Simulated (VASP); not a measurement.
# WS2 in VASP: a series of runs, part 2 of 3

VASP 6.6.1. The steps go on from the part before.

## Step 3: Single point, PBEsol+D3(BJ)

This run uses another cell than the first one.

The input, INCAR:

```
PREC = Accurate
ENCUT = 520
EDIFF = 1E-7
ISMEAR = -1
SIGMA = 0.05
LREAL = False
LASPH = True
NELM = 100
ALGO = Normal
ISIF = 2
LWAVE = False
LCHARG = False
GGA = PS
IVDW = 12
NBANDS = 20
```

The input, KPOINTS:

```
regular mesh
0
Gamma
  10 10 2
```

The input, POSCAR:

```
WS2
1.0
    3.1835163552      0.0000000000      0.0000000000
   -1.5917581776      2.7570060369      0.0000000000
    0.0000000000      0.0000000000     16.9505778900
W S
1 2
Direct
    0.0000000000      0.0000000000      0.0000000000
    0.3333333333      0.6666666667      0.0920005100
    0.3333333333      0.6666666667      0.9079994900
```

Potentials or basis: VASP PAW PBE potentials, release 64 (W_sv, S).

Launch:

```console
$ cat potpaw_PBE.64/W_sv/POTCAR potpaw_PBE.64/S/POTCAR > POTCAR
$ mpirun -np 1 vasp_std > vasp.out
```

OUTCAR:

```text
PREC = Accurate
   ENCUT = 520
   EDIFF = 1E-7
   ISMEAR = -1
   LREAL = False
   LASPH = True
   NELM = 100
   ISIF = 2
   GGA = PS
   IVDW = 12
 IVDW          = 12

 ion  position               nearest neighbor table
   1  0.000  0.000  0.000-   2 2.41   3 2.41   2 2.41   3 2.41   2 2.41   3 2.41
   2  0.333  0.667  0.092-   1 2.41   1 2.41   1 2.41
   3  0.333  0.667  0.908-   1 2.41   1 2.41   1 2.41

  LATTYP: Found a hexagonal cell.
 ALAT       =     3.1835163552
 C/A-ratio  =     5.3244827413

  Lattice vectors:

 A1 = (   3.1835163552,   0.0000000000,   0.0000000000)
 A2 = (  -1.5917581776,   2.7570060369,   0.0000000000)
 A3 = (   0.0000000000,   0.0000000000,  16.9505778900)

Analysis of symmetry for initial positions (statically):
=====================================================================
 Subroutine PRICEL returns:
 Original cell was already a primitive cell.

 Routine SETGRP: Setting up the symmetry group for a
 hexagonal supercell.

 Subroutine GETGRP returns: Found 12 space group operations
 (whereof 12 operations were pure point group operations)
 out of a pool of 24 trial point group operations.

The static configuration has the point symmetry D_3h.

Analysis of symmetry for dynamics (positions and initial velocities):
=====================================================================
 Subroutine PRICEL returns:
 Original cell was already a primitive cell.

 Routine SETGRP: Setting up the symmetry group for a
 hexagonal supercell.

 Subroutine GETGRP returns: Found 12 space group operations
 (whereof 12 operations were pure point group operations)
 out of a pool of 24 trial point group operations.

[... 114 lines left out ...]
   NUPDOWN=      -1.0000    fix difference up-down
   EMIN   =  10.00;   EMAX   =-10.00  energy-range for DOS
   EFERMI =   0.00;   METHOD = LEGACY
   ISMEAR =    -1;   SIGMA  =   0.05  broadening in eV -4-tet -1-fermi 0-gaus
   EFERMI_NEDOS =   21; number of points for ismear=-14 and -15
   IALGO  =     38    algorithm
   IMIX   =      4    mixing-type and parameters
     AMIX     =   0.40;   BMIX     =  1.00
     AMIX_MAG =   1.60;   BMIX_MAG =  1.00
  volume/ion in A,a.u.               =      49.59       334.66
  Fermi-wavevector in a.u.,A,eV,Ry     =   0.915285  1.729637 11.398226  0.837746
  Thomas-Fermi vector in A             =   2.040009
   LORBIT       =      0    0 simple, 1 ext, 2 COOP (PROOUT), +10 PAW based schemes
   GGA     = PS    functional components
   LHFCALC =     F    Hartree Fock is set to
   AEXX    =    0.0000 exact exchange contribution
   IVDW    =    12    specifies the selected vdW correction
   LEPSILON=     F    determine dielectric tensor
   LRPA    =     F    only Hartree local field effects (RPA)
 non-spin polarized calculation
  energy-cutoff  :      520.00
  volume of cell :      148.77
 maximum number of plane-waves:      4035
 NGX is ok and might be reduce to    24
   NGX = 11   NGY = 11   NGZ = 63

 number of electron      25.9999999 magnetization

 Free energy of the ion-electron system (eV)
  ---------------------------------------------------
  ext. energy  EPLUGINS =         0.00000000
  ---------------------------------------------------
  free energy    TOTEN  =       -25.23550716 eV

  energy without entropy =      -25.23550716  energy(sigma->0) =      -25.23550716

 E-fermi :  -0.3195     XC(G=0):  -4.5485

 val. band max:       -1.2802112834   @ k =   0.0000   0.0000   0.5000
 cond. band min:       0.7138594212   @ k =   0.3000   0.3000   0.0000
 fundamental gap:      1.9940707047
 Fermi energy:        -0.3195018812

 k-point     1 :       0.0000    0.0000    0.0000
  band No.  band energies     occupation
      1     -75.2329      2.00000
      2     -39.4785      2.00000
      3     -39.3261      2.00000
      4     -39.3261      2.00000
      5     -16.0318      2.00000
      6     -14.3481      2.00000
[... 541 lines left out ...]
     19       6.8904      0.00000
     20       6.9569      0.00000

 [... further k-points ...]

------------------------ aborting loop because EDIFF is reached ----------------------------------------

 Edisp (eV)   -0.73203

 E8    (eV) :    -0.4921

  FORCE on cell =-STRESS in cart. coord.  units (eV):
  Direction    XX          YY          ZZ          XY          YZ          ZX
  --------------------------------------------------------------------------------------
  -------------------------------------------------------------------------------------
  Total      -2.01870    -2.01870    -0.52305     0.00000    -0.00000     0.00000
  in kB     -21.73965   -21.73965    -5.63280     0.00000    -0.00000     0.00000
  external pressure =      -16.37 kB  Pullay stress =        0.00 kB

 VOLUME and BASIS-vectors are now :
 -----------------------------------------------------------------------------
  energy-cutoff  :      520.00
  volume of cell :      148.77
      direct lattice vectors                 reciprocal lattice vectors
     3.183516355  0.000000000  0.000000000     0.314118066  0.181356150  0.000000000
    -1.591758178  2.757006037  0.000000000     0.000000000  0.362712300  0.000000000
     0.000000000  0.000000000 16.950577890     0.000000000  0.000000000  0.058995039

 POSITION                                       TOTAL-FORCE (eV/Angst)
 -----------------------------------------------------------------------------------
      0.00000      0.00000      0.00000        -0.000000     -0.000000      0.000000
     -0.00000      1.83800      1.55946         0.000000      0.000000     -0.154046
     -0.00000      1.83800     15.39112         0.000000      0.000000      0.154046
 -----------------------------------------------------------------------------------
    total drift:                                0.000000     -0.000000     -0.000000

  FREE ENERGIE OF THE ION-ELECTRON SYSTEM (eV)
  ---------------------------------------------------
  free  energy   TOTEN  =       -25.9675327616 eV

  energy  without entropy=      -25.9675327612  energy(sigma->0) =      -25.96753276
```

Wall time 75 s (1 thread of Intel Xeon Platinum 8488C (Sapphire Rapids), shared host); peak memory 0.28 GiB.

What came out:

```yaml
Free_energy: -25.9675 eV
Largest_force: 0.154 eV/Å
Band_gap_on_the_k_mesh: 1.99 eV (least direct gap 2.15 eV)
Dispersion_energy_per_atom: -0.244 eV
```

Forces on the atoms (eV/Å):
```
W    0.000  0.000  0.000
S    0.000  0.000 -0.154
S    0.000  0.000  0.154
```

Caveat: three body term missing; there is no dipole correction, which matters where the two faces differ; the PAW data sets were made with another functional, which shifts forces and pressure a little; spin-orbit coupling is left out, which moves the levels of the heavy elements.

## Step 4: Relaxation of cell and atoms, PBEsol

This run uses another cell than the first one.

The input, INCAR:

```
SYSTEM = WS2
ALGO = Normal ; EDIFF = 1E-6
EDIFFG = -0.01 ; ENCUT = 600
GGA = PS ; IBRION = 2
ISIF = 3 ; ISMEAR = -1
LASPH = .True. ; LCHARG = .False.
LREAL = .False. ; LWAVE = .False.
NELM = 60 ; NSW = 60
PREC = Accurate ; SIGMA = 0.05
```

The input, KPOINTS:

```
k-points
0
Gamma
  10 10 2
  0 0 0
```

POSCAR is that of step 3.

Launch:

```console
$ cat potpaw_PBE.64/W_sv/POTCAR potpaw_PBE.64/S/POTCAR > POTCAR
$ mpirun -np 1 vasp_std > vasp.out
```

Wall time 7.4 min (1 thread of Intel Xeon Platinum 8488C (Sapphire Rapids), shared host); peak memory 0.39 GiB.

Results (log left out):

```
Free energy                           : -25.2502 eV
Relaxed cell                          : a = 3.147 Å, b = 3.147 Å, c = 17.002 Å, α = 90.00°, β = 90.00°, γ = 120.00°
Space group after relaxing (to 0.1 Å) : P-6m2 (No. 187)
Energy gained by relaxing             : 4.6 meV/atom
Ionic steps                           : 5
Band gap on the k mesh                : 2.25 eV (least direct gap 2.29 eV)
```

The path:
| step | energy change (eV) | largest force (eV/Å) | pressure (GPa) | volume (Å³) |
| --- | --- | --- | --- | --- |
| 1 | 0.0000 | 0.1053 | -1.02 | 148.77 |
| 2 | 0.0152 | 0.6800 | 2.06 | 142.04 |
| 3 | -0.0109 | 0.1907 | 0.12 | 146.08 |
| 4 | -0.0133 | 0.0802 | -0.06 | 145.71 |
| 5 | -0.0139 | 0.0005 | -0.01 | 145.83 |

Final structure:
```cif
data_structure
_symmetry_space_group_name_H-M 'P 1'
_symmetry_Int_Tables_number 1
_cell_length_a 3.1470
_cell_length_b 3.1470
_cell_length_c 17.0024
_cell_angle_alpha 90.000
_cell_angle_beta 90.000
_cell_angle_gamma 120.000
_cell_volume 145.83
loop_
_atom_site_label
_atom_site_type_symbol
_atom_site_fract_x
_atom_site_fract_y
_atom_site_fract_z
_atom_site_occupancy
W1 W 0.00000 0.00000 0.00000 1
S1 S 0.33333 0.66667 0.09219 1
S2 S 0.33333 0.66667 0.90781 1
```

Levels at points of the mesh, in eV from the valence-band top:
```
           k point  band 11  band 12  band 13  band 14  band 15  band 16
(0.00, 0.00, 0.00)    -1.44    -1.44     0.00     3.12     3.12     3.29
(0.50, 0.00, 0.00)    -2.06    -1.05    -0.83     3.14     3.56     4.22
(0.00, 0.00, 0.50)    -1.44    -1.44     0.00     3.12     3.12     3.29
(0.50, 0.00, 0.50)    -2.06    -1.05    -0.83     3.14     3.56     4.22
```

Caveat: there is no dipole correction, which matters where the two faces differ; the PAW data sets were made with another functional, which shifts forces and pressure a little; spin-orbit coupling is left out, which moves the levels of the heavy elements.

## Step 5: Relaxation of cell and atoms, PBEsol+D3(BJ)

This run uses another cell than the first one.

The input, INCAR:

```
PREC = Accurate
ENCUT = 600
EDIFF = 1E-7
ISMEAR = -1
SIGMA = 0.05
LREAL = F
LASPH = T
NELM = 60
ALGO = Normal
ISIF = 3
LWAVE = F
LCHARG = F
GGA = PS
IVDW = 12
IBRION = 2
NSW = 60
EDIFFG = -0.01
```

The input, KPOINTS:

```
Automatic mesh
0
Gamma
  10 10 2
```

POSCAR is that of step 4.

Launch:

```console
$ cat potpaw_PBE.64/W_sv/POTCAR potpaw_PBE.64/S/POTCAR > POTCAR
$ mpirun -np 1 vasp_std > vasp.out
```

Wall time 14 min (1 thread of Intel Xeon Platinum 8488C (Sapphire Rapids), shared host); peak memory 0.41 GiB.

The run converged. Its results:

- Free energy: -26.0040 eV
- Relaxed cell: a = 3.124 Å, b = 3.124 Å, c = 17.033 Å, α = 90.00°, β = 90.00°, γ = 120.00°
- Space group after relaxing (to 0.1 Å): P-6m2 (No. 187)
- Energy gained by relaxing: 11.9 meV/atom
- Ionic steps: 9
- Largest force after relaxing: 0.003 eV/Å
- Band gap on the k mesh: 2.24 eV (least direct gap 2.39 eV)
- Dispersion energy per atom: -0.253 eV

Forces in eV/Å, atoms in the order of the input:
```
W    0.000  0.000  0.000
S    0.000  0.000  0.003
S    0.000  0.000 -0.003
```

The path:
```
step  energy change (eV)  largest force (eV/Å)  pressure (GPa)  volume (Å³)
   1              0.0000                0.1552           -1.62       148.77
   2              0.0396                1.1233            3.49       138.20
   3             -0.0278                0.3132            0.19       144.53
   4             -0.0340                0.1398           -0.12       143.93
   5             -0.0356                0.0022           -0.03       144.12
   6             -0.0356                0.0040           -0.03       144.13
   7             -0.0356                0.0175            0.03       143.99
   8             -0.0356                0.0122            0.01       144.05
   9             -0.0356                0.0034            0.00       144.01
```

Final structure:
```
CELL_PARAMETERS angstrom
3.12449 0.00000 0.00000
-1.56224 2.70589 0.00000
0.00000 0.00000 17.03350
ATOMIC_POSITIONS crystal
W 0.00000 0.00000 0.00000
S 0.33333 0.66667 0.09235
S 0.33333 0.66667 0.90765
```

Levels at points of the mesh, in eV from the valence-band top:
| k point | band 9 | band 10 | band 11 | band 12 | band 13 | band 14 | band 15 | band 16 | band 17 |
| --- | --- | --- | --- | --- | --- | --- | --- | --- | --- |
| (0.00, 0.00, 0.00) | -2.66 | -2.12 | -1.36 | -1.36 | -0.07 | 3.20 | 3.20 | 3.36 | 3.36 |
| (0.50, 0.00, 0.00) | -4.41 | -3.27 | -2.10 | -0.98 | -0.83 | 3.26 | 3.63 | 4.25 | 5.05 |
| (0.00, 0.00, 0.50) | -2.66 | -2.12 | -1.36 | -1.36 | -0.07 | 3.20 | 3.20 | 3.36 | 3.36 |
| (0.50, 0.00, 0.50) | -4.41 | -3.27 | -2.10 | -0.98 | -0.83 | 3.26 | 3.63 | 4.25 | 5.05 |

Caveat: there is no dipole correction, which matters where the two faces differ; the PAW data sets were made with another functional, which shifts forces and pressure a little; spin-orbit coupling is left out, which moves the levels of the heavy elements.

[end of part 2 of 3]
